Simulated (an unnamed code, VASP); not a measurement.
**Two plane-wave programs on Au**

```
Au
1.0
     0.00000    1.87421    2.43647
     1.87421    0.00000    2.43647
     1.87421    1.87421    0.00000
Au
1
Direct
  0.00000 0.00000 0.00000
```

Alike in both runs: task single point; functional LDA; k mesh 22 × 22 × 22; occupations gaussian, width 0.15 eV; no spin polarisation.

|  | VASP | unnamed code |
| --- | --- | --- |
| version | VASP 6.6.1 | unnamed code |
| potentials or method | VASP PAW LDA potentials, release 64 (Au) | scalar-relativistic, plane waves, PAW |
| plane-wave cutoff (eV) | 520 | 420 |
| valence electrons in the cell | 11 | 19 |

|  | VASP | unnamed code | unnamed code less VASP |
| --- | --- | --- | --- |
| gap on the k mesh at the Fermi level (eV) | none | none | - |
| pressure (GPa) | 1.7 | 1.3 | -0.47 |
| traceless stress, the component that is largest in VASP (GPa) | -13.93 | -13.64 | +0.285 |

LDA's correlation is that of Perdew and Zunger in VASP and of Perdew and Wang (1992) in the unnamed code. A gap of «none» marks a metal or a gap that the smearing closes. VASP's potentials hold 11 valence electrons a cell and the unnamed code's 19, so a difference there can come from the potentials and not from the codes.

Spin-orbit coupling is off throughout.
